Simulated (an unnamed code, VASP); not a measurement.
# CdS: VASP beside the unnamed code

```xyz
2
Lattice="0.0000 2.9393 2.9393 2.9393 0.0000 2.9393 2.9393 2.9393 0.0000" Properties=species:S:1:pos:R:3 pbc="T T T"
Cd    0.0000    0.0000    0.0000
S     4.4089    4.4089    4.4089
```

Alike in both runs: functional r2SCAN; k mesh 8 × 8 × 8; no spin polarisation.

The unnamed code relaxed the structure, and its values are those at the end. VASP's run is a single point on that final structure, the one shown.

```csv
,VASP,unnamed code
version,VASP 6.6.1,unnamed code
potentials or method,"VASP PAW PBE potentials, release 64 (Cd, S)","PAW with the unnamed code's default frozen-core files, scalar-relativistic"
plane-wave cutoff (eV),520,500
occupations,"gaussian, width 0.01 eV",fixed
valence electrons in the cell,18,26
```

The unnamed code gave:

* gap on the k mesh at the Fermi level (eV): 1.54
* pressure (GPa): 0.0

Q: Which values does VASP return?

A: gap on the k mesh at the Fermi level (eV): 1.54; pressure (GPa): 0.3.

VASP's potentials were made for PBE, not for r2SCAN. VASP's potentials hold 18 valence electrons a cell and the unnamed code's 26, so a difference there can come from the potentials and not from the codes. The unnamed code's warnings: stress scf threshold loose.

Run times:

|  | VASP | unnamed code |
| --- | --- | --- |
| wall time | not given | 11 s |
| run on | 1 core | 1 thread |
| processor | AMD EPYC 7R43 (Zen 3) | Intel Xeon 6975P-C (Granite Rapids) |
| launch command | `mpirun -np 1 vasp_std > vasp.out` | `dft run input.yaml --threads 1 --pin off --max-ram 3072MiB --backend cpu --events-out ev --progress --plain --runs-dir out` |

Each run was timed once on a host shared with other jobs, which can slow it. The unnamed code's time covers its whole relaxation, of 3 steps. The unnamed code was a development build.
